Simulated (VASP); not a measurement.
# BAs (F-43m) in VASP: single point with PBE

Aim: the single point of BAs with PBE.

All numbers are computed with VASP 6.6.1; they aren't measurements. Logs are shortened: lines on timing, memory, paths and dates and some standing lists are left out, and cuts for length are marked.

## 1. The cell of the first run

Symmetry: F-43m, No. 216, cubic system. The conventional cell has a = 4.809 Å, b = 4.809 Å, c = 4.809 Å, α = 90.00°, β = 90.00°, γ = 90.00°. B (site symmetry -43m) has 4 As at 2.08 Å within 2.8 Å. As (site symmetry -43m) has 4 B at 2.08 Å within 2.8 Å.

## 2. Single point, PBE

The input, INCAR:

```
ALGO = Normal
EDIFF = 1E-6
ENCUT = 500
GGA = PE
GGA_COMPAT = F
ISIF = 2
ISMEAR = 0
LASPH = T
LCHARG = T
LELF = T
LREAL = F
LVHAR = T
LWAVE = F
NBANDS = 16
NELM = 120
PREC = Accurate
SIGMA = 0.02
```

The input, KPOINTS:

```
k-points
0
Gamma
  8 6 8
```

The input, POSCAR:

```
BAs
1.0
    3.4005398729      0.0000000000      0.0000000000
    0.0000000000      4.8090896735      0.0000000000
    0.0000000000      0.0000000000      3.4005398729
B As
2 2
Direct
    0.0000000000      0.0000000000      0.0000000000
    0.5000000000      0.5000000000      0.4999853000
    0.5000000000      0.2500000000      0.0000000000
    0.0000000000      0.7500000000      0.4999853000
```

Potentials or basis: VASP PAW PBE potentials, release 64 (B, As).

On the command line:

```sh
$ cat potpaw_PBE.64/B/POTCAR potpaw_PBE.64/As/POTCAR > POTCAR
$ mpirun -np 1 vasp_std > vasp.out
```

OUTCAR:

```text
EDIFF = 1E-6
   ENCUT = 500
   GGA = PE
   ISIF = 2
   ISMEAR = 0
   LASPH = T
   LREAL = F
   NELM = 120
   PREC = Accurate

 ion  position               nearest neighbor table
   1  0.000  0.000  0.000-   4 2.08   3 2.08   3 2.08   4 2.08
   2  0.500  0.500  0.500-   3 2.08   4 2.08   4 2.08   3 2.08
   3  0.500  0.250  0.000-   2 2.08   1 2.08   1 2.08   2 2.08
   4  0.000  0.750  0.500-   1 2.08   2 2.08   2 2.08   1 2.08

  LATTYP: Found a simple tetragonal cell.
 ALAT       =     3.4005398729
 C/A-ratio  =     1.4142135817

  Lattice vectors:

 A1 = (  -3.4005398729,   0.0000000000,   0.0000000000)
 A2 = (   0.0000000000,   0.0000000000,   3.4005398729)
 A3 = (   0.0000000000,   4.8090896735,   0.0000000000)

Analysis of symmetry for initial positions (statically):
=====================================================================
 Subroutine PRICEL returns:
 Original cell was already a primitive cell.

 Routine SETGRP: Setting up the symmetry group for a
 simple tetragonal supercell.

 Subroutine GETGRP returns: Found  4 space group operations
 (whereof  2 operations were pure point group operations)
 out of a pool of 16 trial point group operations.

The static configuration has the point symmetry C_1h.
 The point group associated with its full space group is C_2v.

Analysis of symmetry for dynamics (positions and initial velocities):
=====================================================================
 Subroutine PRICEL returns:
 Original cell was already a primitive cell.

 Routine SETGRP: Setting up the symmetry group for a
 simple tetragonal supercell.

 Subroutine GETGRP returns: Found  4 space group operations
 (whereof  2 operations were pure point group operations)
 out of a pool of 16 trial point group operations.

The dynamic configuration has the point symmetry C_1h.
 The point group associated with its full space group is C_2v.

 Subroutine INISYM returns: Found  4 space group operations
 (whereof  2 operations are pure point group operations),
 and found     1 'primitive' translations

----------------------------------------------------------------------------------------

                                     Primitive cell

  volume of cell :      55.6107

  direct lattice vectors                    reciprocal lattice vectors
     3.400539873  0.000000000  0.000000000     0.294070953  0.000000000  0.000000000
     0.000000000  4.809089673  0.000000000     0.000000000  0.207939562  0.000000000
     0.000000000  0.000000000  3.400539873     0.000000000  0.000000000  0.294070953

  length of vectors
     3.400539873  4.809089673  3.400539873     0.294070953  0.207939562  0.294070953

  position of ions in fractional coordinates (direct lattice)
     0.000000000  0.000000000  0.000000000
     0.500000000  0.500000000  0.499985300
     0.500000000  0.250000000  0.000000000
     0.000000000  0.750000000  0.499985300

  ion indices of the primitive-cell ions
   primitive index   ion index
                 1           1
                 2           2
                 3           3
                 4           4

----------------------------------------------------------------------------------------

 KPOINTS: k-points

Automatic generation of k-mesh.
 Grid dimensions read from file:
 generate k-points for:    8    6    8

 Generating k-lattice:

  Cartesian coordinates                     Fractional coordinates (reciprocal lattice)
     0.036758869  0.000000000  0.000000000     0.125000000  0.000000000  0.000000000
     0.000000000  0.034656594  0.000000000     0.000000000  0.166666667  0.000000000
     0.000000000  0.000000000  0.036758869     0.000000000  0.000000000  0.125000000

  Length of vectors
     0.036758869  0.034656594  0.036758869

  Shift w.r.t. Gamma in fractional coordinates (k-lattice)
     0.000000000  0.000000000  0.000000000

 Subroutine IBZKPT returns following result:
 ===========================================

 Found    100 irreducible k-points:

 Following reciprocal coordinates:
            Coordinates               Weight
  0.000000  0.000000  0.000000      1.000000
  0.125000  0.000000  0.000000      2.000000
  0.000000  0.000000 -0.125000      2.000000
  0.250000  0.000000  0.000000      2.000000
  0.000000  0.000000 -0.250000      2.000000
  0.375000  0.000000  0.000000      2.000000
[... 16 lines left out ...]
  0.000000  0.333333 -0.250000      4.000000
  0.375000  0.333333  0.000000      4.000000
 [... further k-points ...]
   k-points           NKPTS =    100   k-points in BZ     NKDIM =    100   number of bands    NBANDS=     16
   number of dos      NEDOS =    301   number of ions     NIONS =      4
   total plane-waves  NPLWV =  28224
   dimension x,y,z NGX =    28 NGY =   36 NGZ =   28
   dimension x,y,z NGXF=    56 NGYF=   72 NGZF=   56
   ions per type =               2   2
   NGX,Y,Z   is equivalent  to a cutoff of  13.69, 12.44, 13.69 a.u.
   NGXF,Y,Z  is equivalent  to a cutoff of  27.38, 24.89, 27.38 a.u.
 SYSTEM =  unknown system
   PREC   = accura    normal or accurate (medium, high low for compatibility)
   ISTART =      0    job   : 0-new  1-cont  2-samecut
   ICHARG =      2    charge: 1-file 2-atom 10-const
   ISPIN  =      1    spin polarized calculation?
   LNONCOLLINEAR =      F non collinear calculations
   LSORBIT =      F    spin-orbit coupling
   LASPH  =      T    aspherical Exc in radial PAW
   ENCUT  =  500.0 eV  36.75 Ry    6.06 a.u.   6.20  8.77  6.20*2*pi/ulx,y,z
   NELM   =    120;   NELMIN=  2; NELMDL= -5     # of ELM steps
   EDIFF  = 0.1E-05   stopping-criterion for ELM
   LREAL  =      F    real-space projection
   EDIFFG = 0.1E-04   stopping-criterion for IOM
   NSW    =      0    number of steps for IOM
   IBRION =     -1    ionic relax: 0-MD 1-quasi-New 2-CG
   NFREE  =      0    steps in history (QN), initial steepest desc. (CG)
   ISIF   =      2    stress and relaxation
   ISYM   =      2    0-nonsym 1-usesym 2-fastsym
   POTIM  = 0.5000    time-step for ionic-motion
   TEBEG  =    0.0;   TEEND  =   0.0 temperature during run
   PSTRESS=    0.0 pullay stress
   NELECT =      16.0000    total number of electrons
   NUPDOWN=      -1.0000    fix difference up-down
   EMIN   =  10.00;   EMAX   =-10.00  energy-range for DOS
   EFERMI =   0.00;   METHOD = LEGACY
   ISMEAR =     0;   SIGMA  =   0.02  broadening in eV -4-tet -1-fermi 0-gaus
   EFERMI_NEDOS =   21; number of points for ismear=-14 and -15
   IALGO  =     38    algorithm
   IMIX   =      4    mixing-type and parameters
     AMIX     =   0.40;   BMIX     =  1.00
     AMIX_MAG =   1.60;   BMIX_MAG =  1.00
  volume/ion in A,a.u.               =      13.90        93.82
  Fermi-wavevector in a.u.,A,eV,Ry     =   1.080758  2.042337 15.892132  1.168039
  Thomas-Fermi vector in A             =   2.216758
   LORBIT       =      0    0 simple, 1 ext, 2 COOP (PROOUT), +10 PAW based schemes
   GGA     = PE    functional components
   LHFCALC =     F    Hartree Fock is set to
   AEXX    =    0.0000 exact exchange contribution
   IVDW    =     0    specifies the selected vdW correction
   LEPSILON=     F    determine dielectric tensor
   LRPA    =     F    only Hartree local field effects (RPA)
 non-spin polarized calculation
 Gauss-broadening in eV      SIGMA  =   0.02
  energy-cutoff  :      500.00
  volume of cell :       55.61
 maximum number of plane-waves:      1436
 NGX is ok and might be reduce to    28

 number of electron      16.0000001 magnetization

 Free energy of the ion-electron system (eV)
  ---------------------------------------------------
  ext. energy  EPLUGINS =         0.00000000
  ---------------------------------------------------
  free energy    TOTEN  =       -22.82533641 eV

  energy without entropy =      -22.82533641  energy(sigma->0) =      -22.82533641

 E-fermi :   6.0260     XC(G=0): -10.4974

 val. band max:        5.9066657059   @ k =   0.0000   0.0000   0.0000
 cond. band min:       7.1107141225   @ k =   0.0000   0.1667   0.0000
 fundamental gap:      1.2040484166
 Fermi energy:         6.0259649683

 k-point     1 :       0.0000    0.0000    0.0000
  band No.  band energies     occupation
      1      -9.3130      2.00000
      2      -5.2282      2.00000
      3      -2.5125      2.00000
      4       1.9098      2.00000
      5       1.9098      2.00000
      6       5.9066      2.00000
[... 8 lines left out ...]
     15      15.3927      0.00000
     16      17.0822      0.00000

 k-point     2 :       0.1250    0.0000    0.0000
  band No.  band energies     occupation
      1      -9.1450      2.00000
      2      -5.1971      2.00000
      3      -2.4091      2.00000
      4       1.1001      2.00000
      5       2.0587      2.00000
      6       4.6708      2.00000
[... 8 lines left out ...]
     15      16.0581      0.00000
     16      16.4285      0.00000

 k-point     3 :       0.0000    0.0000   -0.1250
  band No.  band energies     occupation
      1      -9.1450      2.00000
      2      -5.1971      2.00000
      3      -2.4091      2.00000
      4       1.1001      2.00000
      5       2.0587      2.00000
      6       4.6708      2.00000
[... 8 lines left out ...]
     15      16.0581      0.00000
     16      16.4285      0.00000

 k-point     4 :       0.2500    0.0000    0.0000
  band No.  band energies     occupation
      1      -8.6491      2.00000
      2      -5.2725      2.00000
      3      -2.1436      2.00000
      4       0.0864      2.00000
      5       2.4915      2.00000
      6       2.6684      2.00000
[... 8 lines left out ...]
     15      14.9877      0.00000
     16      15.4948      0.00000
[... 324 lines left out ...]
 k-point    22 :       0.2500    0.3333    0.0000
  band No.  band energies     occupation
      1      -8.0879      2.00000
      2      -6.5620      2.00000
      3      -1.4190      2.00000
      4       0.4230      2.00000
      5       1.9824      2.00000
      6       3.0244      2.00000
[... 8 lines left out ...]
     15      13.0967      0.00000
     16      13.8473      0.00000

 k-point    23 :       0.0000    0.3333   -0.2500
  band No.  band energies     occupation
      1      -8.0879      2.00000
      2      -6.5620      2.00000
      3      -1.4190      2.00000
      4       0.4230      2.00000
      5       1.9824      2.00000
      6       3.0244      2.00000
[... 8 lines left out ...]
     15      13.0967      0.00000
     16      13.8473      0.00000

 k-point    24 :       0.3750    0.3333    0.0000
  band No.  band energies     occupation
      1      -7.3711      2.00000
      2      -6.2962      2.00000
      3      -2.4338      2.00000
      4      -1.2554      2.00000
      5       2.5342      2.00000
      6       3.5556      2.00000
[... 8 lines left out ...]
     15      14.6143      0.00000
     16      14.7175      0.00000

 [... further k-points ...]
[... 5 lines left out ...]
  --------------------------------------------------------------------------------------
  -------------------------------------------------------------------------------------
  Total        0.2200505      0.2048202      0.2200515      0.0000000      0.0000000      0.0000000
  in kB        6.3397811      5.9009889      6.3398111      0.0000000      0.0000000      0.0000000
  external PRESSURE =       6.1935270 kB  Pullay stress =       0.0000000 kB

 VOLUME and BASIS-vectors are now :
 -----------------------------------------------------------------------------
  energy-cutoff  :      500.00
  volume of cell :       55.61
      direct lattice vectors                 reciprocal lattice vectors
     3.400539873  0.000000000  0.000000000     0.294070953  0.000000000  0.000000000
     0.000000000  4.809089673  0.000000000     0.000000000  0.207939562  0.000000000
     0.000000000  0.000000000  3.400539873     0.000000000  0.000000000  0.294070953

 POSITION                                       TOTAL-FORCE (eV/Angst)
 -----------------------------------------------------------------------------------
      0.00000      0.00000      0.00000         0.000000      0.000000     -0.000586
      1.70027      2.40454      1.70022         0.000000      0.000000      0.000586
      1.70027      1.20227      0.00000         0.000000     -0.000000     -0.000656
      0.00000      3.60682      1.70022         0.000000     -0.000000      0.000656
 -----------------------------------------------------------------------------------
    total drift:                                0.000000      0.000000     -0.000000

  FREE ENERGIE OF THE ION-ELECTRON SYSTEM (eV)
  ---------------------------------------------------
  free  energy   TOTEN  =       -22.8253364100 eV

  energy  without entropy=      -22.8253364100  energy(sigma->0) =      -22.82533641
```

Run time: 78 s. Hardware: 1 thread of AMD EPYC (Zen 3), shared host; peak memory 0.19 GiB.

Results:

| Quantity | Value |
| --- | --- |
| Free energy | -22.8253 eV |
| Pressure | 0.6 GPa |
| Band gap on the k mesh | 1.20 eV |

A k mesh can miss the band edges.
